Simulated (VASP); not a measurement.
# RaSi2 (P-3m1) in VASP: single point with PBE

Aim: the single point of RaSi2 with PBE.

Everything below comes from runs of VASP 6.6.1. Logs are shortened: lines on timing, memory, paths and dates and some standing lists are left out, and cuts for length are marked.

## Step 1: The cell of the first run

The structure is trigonal, space group P-3m1 (No. 164). Conventional cell: a = 4.056 Å, b = 4.056 Å, c = 5.501 Å, α = 90.00°, β = 90.00°, γ = 120.00°. Within 4.4 Å of Ra (site symmetry -3m) lie 12 Si at 3.36 to 3.87 Å and 6 Ra at 4.06 Å. Si (site symmetry 3m) has 3 Si at 2.44 Å within 3.2 Å.

## Step 2: Single point, PBE (26.13 Å³/atom)

INCAR

```
SYSTEM = RaSi2
ALGO     = Normal         ! electronic algorithm
EDIFF    = 1E-7           ! SCF threshold, eV
ENCUT    = 520            ! plane-wave cutoff, eV
GGA      = PE             ! functional
ISIF     = 2              ! what is computed and relaxed
ISMEAR   = 0              ! smearing method
LASPH    = .TRUE.         ! aspherical terms in the spheres
LCHARG   = .FALSE.        ! write CHGCAR
LREAL    = .FALSE.        ! projectors in reciprocal space
LWAVE    = .FALSE.        ! write WAVECAR
NBANDS   = 16             ! bands
NELM     = 100            ! most SCF steps
PREC     = Accurate       ! precision mode
SIGMA    = 0.05           ! smearing width, eV
```

KPOINTS

```
k-points
0
G
  10 10 6
  0 0 0
```

POSCAR

```
RaSi2
1.0
    4.0564819407     -0.0000000001      0.0000000000
   -2.0282409702      3.5130164107      0.0000000000
    0.0000000000      0.0000000000      5.5006260168
Ra Si
1 2
Direct
    0.0000000000      0.0000000000      0.0000000000
    0.3333333333      0.6666666667      0.4389418807
    0.6666666667      0.3333333333      0.5610581193
```

Potentials or basis: VASP PAW PBE potentials, release 64 (Ra_sv, Si).

On the command line:

```console
$ cat potpaw_PBE.64/Ra_sv/POTCAR potpaw_PBE.64/Si/POTCAR > POTCAR
$ mpirun -np 1 vasp_std > vasp.out
```

OUTCAR:

```text
SYSTEM = RaSi2
   EDIFF = 1E-7
   ENCUT = 520
   GGA = PE
   ISIF = 2
   ISMEAR = 0
   LASPH = .TRUE.
   LREAL = .FALSE.
   NELM = 100
   PREC = Accurate

 ion  position               nearest neighbor table
   1  0.000  0.000  0.000-   2 3.36   3 3.36   2 3.36   3 3.36   3 3.36   2 3.36
   2  0.333  0.667  0.439-   3 2.44   3 2.44   3 2.44   1 3.36   1 3.36   1 3.36
   3  0.667  0.333  0.561-   2 2.44   2 2.44   2 2.44   1 3.36   1 3.36   1 3.36

  LATTYP: Found a hexagonal cell.
 ALAT       =     4.0564819407
 C/A-ratio  =     1.3560089992

  Lattice vectors:

 A1 = (   4.0564819407,  -0.0000000001,   0.0000000000)
 A2 = (  -2.0282409702,   3.5130164107,   0.0000000000)
 A3 = (   0.0000000000,   0.0000000000,   5.5006260168)

Analysis of symmetry for initial positions (statically):
=====================================================================
 Subroutine PRICEL returns:
 Original cell was already a primitive cell.

 Routine SETGRP: Setting up the symmetry group for a
 hexagonal supercell.

 Subroutine GETGRP returns: Found 12 space group operations
 (whereof 12 operations were pure point group operations)
 out of a pool of 24 trial point group operations.

The static configuration has the point symmetry D_3d.

Analysis of symmetry for dynamics (positions and initial velocities):
=====================================================================
 Subroutine PRICEL returns:
 Original cell was already a primitive cell.

 Routine SETGRP: Setting up the symmetry group for a
 hexagonal supercell.

 Subroutine GETGRP returns: Found 12 space group operations
 (whereof 12 operations were pure point group operations)
 out of a pool of 24 trial point group operations.

The dynamic configuration has the point symmetry D_3d.

 Subroutine INISYM returns: Found 12 space group operations
 (whereof 12 operations are pure point group operations),
 and found     1 'primitive' translations

----------------------------------------------------------------------------------------

                                     Primitive cell

  volume of cell :      78.3866

  direct lattice vectors                    reciprocal lattice vectors
[... 74 lines left out ...]
   dimension x,y,z NGX =    30 NGY =   30 NGZ =   42
   dimension x,y,z NGXF=    60 NGYF=   60 NGZF=   84
   ions per type =               1   2
   NGX,Y,Z   is equivalent  to a cutoff of  12.29, 12.29, 12.69 a.u.
   NGXF,Y,Z  is equivalent  to a cutoff of  24.59, 24.59, 25.39 a.u.
 SYSTEM =  RaSi2
   PREC   = accura    normal or accurate (medium, high low for compatibility)
   ISTART =      0    job   : 0-new  1-cont  2-samecut
   ICHARG =      2    charge: 1-file 2-atom 10-const
   ISPIN  =      1    spin polarized calculation?
   LNONCOLLINEAR =      F non collinear calculations
   LSORBIT =      F    spin-orbit coupling
   LASPH  =      T    aspherical Exc in radial PAW
   ENCUT  =  520.0 eV  38.22 Ry    6.18 a.u.   7.54  7.54 10.23*2*pi/ulx,y,z
   NELM   =    100;   NELMIN=  2; NELMDL= -5     # of ELM steps
   EDIFF  = 0.1E-06   stopping-criterion for ELM
   LREAL  =      F    real-space projection
   EDIFFG = 0.1E-05   stopping-criterion for IOM
   NSW    =      0    number of steps for IOM
   IBRION =     -1    ionic relax: 0-MD 1-quasi-New 2-CG
   NFREE  =      0    steps in history (QN), initial steepest desc. (CG)
   ISIF   =      2    stress and relaxation
   ISYM   =      2    0-nonsym 1-usesym 2-fastsym
   POTIM  = 0.5000    time-step for ionic-motion
   TEBEG  =    0.0;   TEEND  =   0.0 temperature during run
   PSTRESS=    0.0 pullay stress
   NELECT =      18.0000    total number of electrons
   NUPDOWN=      -1.0000    fix difference up-down
   EMIN   =  10.00;   EMAX   =-10.00  energy-range for DOS
[... 5 lines left out ...]
     AMIX     =   0.40;   BMIX     =  1.00
     AMIX_MAG =   1.60;   BMIX_MAG =  1.00
  volume/ion in A,a.u.               =      26.13       176.33
  Fermi-wavevector in a.u.,A,eV,Ry     =   1.002502  1.894453 13.673982  1.005009
  Thomas-Fermi vector in A             =   2.134993
   LORBIT       =      0    0 simple, 1 ext, 2 COOP (PROOUT), +10 PAW based schemes
   GGA     = PE    functional components
   LHFCALC =     F    Hartree Fock is set to
   AEXX    =    0.0000 exact exchange contribution
   IVDW    =     0    specifies the selected vdW correction
   LEPSILON=     F    determine dielectric tensor
   LRPA    =     F    only Hartree local field effects (RPA)
 non-spin polarized calculation
 Gauss-broadening in eV      SIGMA  =   0.05
  energy-cutoff  :      520.00
  volume of cell :       78.39
 maximum number of plane-waves:      2141
   NGX = 15   NGY = 15   NGZ = 21

 number of electron      17.9999998 magnetization

 Free energy of the ion-electron system (eV)
  ---------------------------------------------------
  ext. energy  EPLUGINS =         0.00000000
  ---------------------------------------------------
  free energy    TOTEN  =       -12.84265485 eV

  energy without entropy =      -12.84107342  energy(sigma->0) =      -12.84186413

 E-fermi :   6.1848     XC(G=0):  -9.7071

 val. band max:        6.1690229067   @ k =   0.1000   0.1000   0.3333
 cond. band min:       6.2144838234   @ k =   0.4000   0.0000   0.0000
 fundamental gap:      0.0454609167
 Fermi energy:         6.1847728478

 k-point     1 :       0.0000    0.0000    0.0000
  band No.  band energies     occupation
      1     -23.6795      2.00000
      2      -5.9095      2.00000
      3      -4.9379      2.00000
      4      -4.9379      2.00000
      5      -4.8428      2.00000
      6       3.4353      2.00000
[... 433 lines left out ...]
      3      -5.5654      2.00000
      4      -5.2695      2.00000
      5      -2.5116      2.00000
      6      -1.2120      2.00000
[... 8 lines left out ...]
     15      13.0337      0.00000
     16      13.2860      0.00000

 [... further k-points ...]
[... 5 lines left out ...]
  --------------------------------------------------------------------------------------
  -------------------------------------------------------------------------------------
  Total        0.9294297      0.9294297      0.9466997      0.0000000     -0.0000000      0.0000000
  in kB       18.9970116     18.9970116     19.3500002      0.0000000     -0.0000000      0.0000000
  external PRESSURE =      19.1146745 kB  Pullay stress =       0.0000000 kB

 VOLUME and BASIS-vectors are now :
 -----------------------------------------------------------------------------
  energy-cutoff  :      520.00
  volume of cell :       78.39
      direct lattice vectors                 reciprocal lattice vectors
     4.056481941 -0.000000000  0.000000000     0.246519032  0.142327829  0.000000000
    -2.028240970  3.513016411  0.000000000     0.000000000  0.284655659  0.000000000
     0.000000000  0.000000000  5.500626017     0.000000000  0.000000000  0.181797489

 POSITION                                       TOTAL-FORCE (eV/Angst)
 -----------------------------------------------------------------------------------
      0.00000      0.00000      0.00000        -0.000000      0.000000      0.000000
     -0.00000      2.34201      2.41446        -0.000000      0.000000      0.002799
      2.02824      1.17101      3.08617         0.000000     -0.000000     -0.002799
 -----------------------------------------------------------------------------------
    total drift:                                0.000000     -0.000000     -0.000000

  FREE ENERGIE OF THE ION-ELECTRON SYSTEM (eV)
  ---------------------------------------------------
  free  energy   TOTEN  =       -12.8426548485 eV

  energy  without entropy=      -12.8410734192  energy(sigma->0) =      -12.84186413
```

stdout:

```text
POSCAR found type information on POSCAR RaSi
 POSCAR found :  2 types and       3 ions
 scaLAPACK will be used
 LDA part: xc-table for (Slater+PW92), standard interpolation
 POSCAR, INCAR and KPOINTS ok, starting setup
 FFT: planning ... GRIDC
 FFT: planning ... GRID_SOFT
 FFT: planning ... GRID
 WAVECAR not read
 entering main loop
```

It took 75 s on 1 thread of Intel Xeon Platinum 8488C (Sapphire Rapids), shared host; peak memory 0.26 GiB.

What came out:

* Free energy: -12.8427 eV
* Pressure: 1.9 GPa
* Band gap on the k mesh: zero (bands 9 and 10 overlap by 0.91 eV)

Forces in eV/Å, atoms in the order of the input:
```
Ra   0.000  0.000  0.000
Si   0.000  0.000  0.003
Si   0.000  0.000 -0.003
```

Caveat: spin-orbit coupling is left out, which moves the levels of the heavy elements.

The gap in the log of VASP goes by the Fermi energy; the results here count the filled bands.